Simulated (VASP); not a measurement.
# HfO2 (Fm-3m) in VASP: single point with PBE+D3(BJ)

Aim: the single point of HfO2 with PBE+D3(BJ).

Program: VASP 6.6.1. These are calculated values, not measurements. Logs are shortened: lines on timing, memory, paths and dates and some standing lists are left out, and cuts for length are marked.

**1. The cell of the first run**

Symmetry: Fm-3m, No. 225, cubic system. Conventional cell: a = 5.073 Å, b = 5.073 Å, c = 5.073 Å, α = 90.00°, β = 90.00°, γ = 90.00°. Hf (site symmetry m-3m) has 8 O at 2.20 Å within 2.9 Å. O (site symmetry -43m) has 4 Hf at 2.20 Å and 6 O at 2.54 Å within 2.9 Å.

**2. Single point, PBE+D3(BJ)**

The input, INCAR:

```
SYSTEM = HfO2
ALGO = Normal
EDIFF = 1E-6
ENCUT = 600
GGA = PE
GGA_COMPAT = .False.
ISIF = 2
ISMEAR = 0
IVDW = 12
LASPH = .True.
LCHARG = .True.
LELF = .True.
LREAL = .False.
LVHAR = .True.
LWAVE = .False.
NBANDS = 18
NELM = 120
PREC = Accurate
SIGMA = 0.02
```

The input, KPOINTS:

```
k-points
0
Gamma
  8 8 8
  0 0 0
```

The input, POSCAR:

```
HfO2
1.0
    0.0000000000      2.5366838652      2.5366838652
    2.5366838652      0.0000000000      2.5366838652
    2.5366838652      2.5366838652      0.0000000000
Hf O
1 2
Direct
    0.0000000000      0.0000000000      0.0000000000
    0.2500000000      0.2500000000      0.2500000000
    0.7500000000      0.7500000000      0.7500000000
```

Potentials or basis: VASP PAW PBE potentials, release 64 (Hf_pv, O).

Run with:

```bash
> cat potpaw_PBE.64/Hf_pv/POTCAR potpaw_PBE.64/O/POTCAR > POTCAR
> mpirun -np 1 vasp_std > vasp.out
```

OUTCAR:

```text
SYSTEM = HfO2
   EDIFF = 1E-6
   ENCUT = 600
   GGA = PE
   ISIF = 2
   ISMEAR = 0
   IVDW = 12
   LASPH = .True.
   LREAL = .False.
   NELM = 120
   PREC = Accurate
 IVDW          = 12

 ion  position               nearest neighbor table
   1  0.000  0.000  0.000-   3 2.20   3 2.20   3 2.20   2 2.20   2 2.20   2 2.20   3 2.20   2 2.20

   2  0.250  0.250  0.250-   1 2.20   1 2.20   1 2.20   1 2.20
   3  0.750  0.750  0.750-   1 2.20   1 2.20   1 2.20   1 2.20

  LATTYP: Found a face centered cubic cell.
 ALAT       =     5.0733677304

  Lattice vectors:

 A1 = (   0.0000000000,   2.5366838652,   2.5366838652)
 A2 = (   2.5366838652,   0.0000000000,   2.5366838652)
 A3 = (   2.5366838652,   2.5366838652,   0.0000000000)

Analysis of symmetry for initial positions (statically):
=====================================================================
 Subroutine PRICEL returns:
 Original cell was already a primitive cell.

 Routine SETGRP: Setting up the symmetry group for a
 face centered cubic supercell.

 Subroutine GETGRP returns: Found 48 space group operations
 (whereof 48 operations were pure point group operations)
 out of a pool of 48 trial point group operations.

The static configuration has the point symmetry O_h .

Analysis of symmetry for dynamics (positions and initial velocities):
=====================================================================
 Subroutine PRICEL returns:
 Original cell was already a primitive cell.

 Routine SETGRP: Setting up the symmetry group for a
 face centered cubic supercell.

 Subroutine GETGRP returns: Found 48 space group operations
 (whereof 48 operations were pure point group operations)
 out of a pool of 48 trial point group operations.

The dynamic configuration has the point symmetry O_h .

 Subroutine INISYM returns: Found 48 space group operations
 (whereof 48 operations are pure point group operations),
 and found     1 'primitive' translations

----------------------------------------------------------------------------------------

                                     Primitive cell

  volume of cell :      32.6459

  direct lattice vectors                    reciprocal lattice vectors
     0.000000000  2.536683865  2.536683865    -0.197107731  0.197107731  0.197107731
     2.536683865  0.000000000  2.536683865     0.197107731 -0.197107731  0.197107731
     2.536683865  2.536683865  0.000000000     0.197107731  0.197107731 -0.197107731

  length of vectors
     3.587412726  3.587412726  3.587412726     0.341400604  0.341400604  0.341400604
[... 84 lines left out ...]
   LREAL  =      F    real-space projection
   EDIFFG = 0.1E-04   stopping-criterion for IOM
   NSW    =      0    number of steps for IOM
   IBRION =     -1    ionic relax: 0-MD 1-quasi-New 2-CG
   NFREE  =      0    steps in history (QN), initial steepest desc. (CG)
   ISIF   =      2    stress and relaxation
   ISYM   =      2    0-nonsym 1-usesym 2-fastsym
   POTIM  = 0.5000    time-step for ionic-motion
   TEBEG  =    0.0;   TEEND  =   0.0 temperature during run
   PSTRESS=    0.0 pullay stress
   NELECT =      22.0000    total number of electrons
   NUPDOWN=      -1.0000    fix difference up-down
   EMIN   =  10.00;   EMAX   =-10.00  energy-range for DOS
   EFERMI =   0.00;   METHOD = LEGACY
   ISMEAR =     0;   SIGMA  =   0.02  broadening in eV -4-tet -1-fermi 0-gaus
   EFERMI_NEDOS =   21; number of points for ismear=-14 and -15
   IALGO  =     38    algorithm
   IMIX   =      4    mixing-type and parameters
     AMIX     =   0.40;   BMIX     =  1.00
     AMIX_MAG =   1.60;   BMIX_MAG =  1.00
  volume/ion in A,a.u.               =      10.88        73.44
  Fermi-wavevector in a.u.,A,eV,Ry     =   1.435289  2.712303 28.028746  2.060055
  Thomas-Fermi vector in A             =   2.554604
   LORBIT       =      0    0 simple, 1 ext, 2 COOP (PROOUT), +10 PAW based schemes
   GGA     = PE    functional components
   LHFCALC =     F    Hartree Fock is set to
   AEXX    =    0.0000 exact exchange contribution
   IVDW    =    12    specifies the selected vdW correction
   LEPSILON=     F    determine dielectric tensor
   LRPA    =     F    only Hartree local field effects (RPA)
 non-spin polarized calculation
 Gauss-broadening in eV      SIGMA  =   0.02
  energy-cutoff  :      600.00
  volume of cell :       32.65
 maximum number of plane-waves:      1106
 NGX is ok and might be reduce to    30
   NGX = 15   NGY = 15   NGZ = 15

 number of electron      21.9999996 magnetization

 Free energy of the ion-electron system (eV)
  ---------------------------------------------------
  ext. energy  EPLUGINS =         0.00000000
  ---------------------------------------------------
  free energy    TOTEN  =       -30.25371920 eV

  energy without entropy =      -30.25371920  energy(sigma->0) =      -30.25371920

 E-fermi :   4.4642     XC(G=0): -11.8277

 val. band max:        4.2598042585   @ k =   0.5000   0.5000   0.0000
 cond. band min:       8.0575530602   @ k =   0.5000   0.5000   0.0000
 fundamental gap:      3.7977488017
 Fermi energy:         4.4642086630

 k-point     1 :       0.0000    0.0000    0.0000
  band No.  band energies     occupation
      1     -25.4353      2.00000
      2     -25.4353      2.00000
      3     -25.4353      2.00000
      4     -14.4588      2.00000
      5     -11.4369      2.00000
      6      -1.0699      2.00000
[... 481 lines left out ...]
      5     -12.3262      2.00000
      6      -0.5562      2.00000
[... 10 lines left out ...]
     17      15.2381      0.00000
     18      17.2954      0.00000

 [... further k-points ...]

------------------------ aborting loop because EDIFF is reached ----------------------------------------

 Edisp (eV)   -0.71712

 E8    (eV) :    -0.3132

  FORCE on cell =-STRESS in cart. coord.  units (eV):
  Direction    XX          YY          ZZ          XY          YZ          ZX
  --------------------------------------------------------------------------------------
  -------------------------------------------------------------------------------------
  Total      -0.83298    -0.83298    -0.83298     0.00000     0.00000    -0.00000
  in kB     -40.88030   -40.88030   -40.88030     0.00000     0.00000    -0.00000
  external pressure =      -40.88 kB  Pullay stress =        0.00 kB

 VOLUME and BASIS-vectors are now :
 -----------------------------------------------------------------------------
  energy-cutoff  :      600.00
  volume of cell :       32.65
      direct lattice vectors                 reciprocal lattice vectors
     0.000000000  2.536683865  2.536683865    -0.197107731  0.197107731  0.197107731
     2.536683865  0.000000000  2.536683865     0.197107731 -0.197107731  0.197107731
     2.536683865  2.536683865  0.000000000     0.197107731  0.197107731 -0.197107731

 POSITION                                       TOTAL-FORCE (eV/Angst)
 -----------------------------------------------------------------------------------
      0.00000      0.00000      0.00000         0.000000     -0.000000      0.000000
      1.26834      1.26834      1.26834        -0.000000     -0.000000      0.000000
      3.80503      3.80503      3.80503         0.000000      0.000000     -0.000000
 -----------------------------------------------------------------------------------
    total drift:                                0.000000     -0.000000      0.000000

  FREE ENERGIE OF THE ION-ELECTRON SYSTEM (eV)
  ---------------------------------------------------
  free  energy   TOTEN  =       -30.9708440331 eV

  energy  without entropy=      -30.9708440331  energy(sigma->0) =      -30.97084403
```

OSZICAR:

```text
N       E                     dE             d eps       ncg     rms          rms(c)
DAV:   1     0.103918864126E+03    0.10392E+03   -0.13668E+04  1044   0.135E+03
DAV:   2    -0.313897663251E+02   -0.13531E+03   -0.13155E+03  1348   0.308E+02
DAV:   3    -0.360044873601E+02   -0.46147E+01   -0.45991E+01  1236   0.498E+01
DAV:   4    -0.360310067030E+02   -0.26519E-01   -0.26514E-01  1270   0.415E+00
DAV:   5    -0.360311578160E+02   -0.15111E-03   -0.15111E-03  1182   0.300E-01    0.477E+01
DAV:   6    -0.303878003138E+02    0.56434E+01   -0.20221E+01  1066   0.324E+01    0.414E+01
DAV:   7    -0.302915669927E+02    0.96233E-01   -0.66604E-01  1196   0.678E+00    0.291E+01
DAV:   8    -0.302764018972E+02    0.15165E-01   -0.29713E-01  1130   0.501E+00    0.975E+00
DAV:   9    -0.302534479436E+02    0.22954E-01   -0.69192E-02  1098   0.223E+00    0.267E+00
DAV:  10    -0.302536651096E+02   -0.21717E-03   -0.34066E-03  1176   0.444E-01    0.175E-01
DAV:  11    -0.302537057391E+02   -0.40630E-04   -0.17590E-04  1192   0.115E-01    0.212E-01
DAV:  12    -0.302537182828E+02   -0.12544E-04   -0.37998E-05  1154   0.415E-02    0.131E-02
DAV:  13    -0.302537191975E+02   -0.91471E-06   -0.14485E-06  1156   0.917E-03
   1 F= -.30970844E+02 E0= -.30970844E+02  d E =-.286410E-49
```

Wall time 13 s (1 thread of Intel Xeon 8481C, shared host); peak memory 0.19 GiB.

What came out:

- Free energy: -30.9708 eV
- Pressure: -4.1 GPa
- Band gap on the k mesh: 3.80 eV
- Dispersion energy per atom: -0.239 eV

Caveat: the cell stands under tension; spin-orbit coupling is left out, which moves the levels of the heavy elements. A k mesh can miss the band edges.
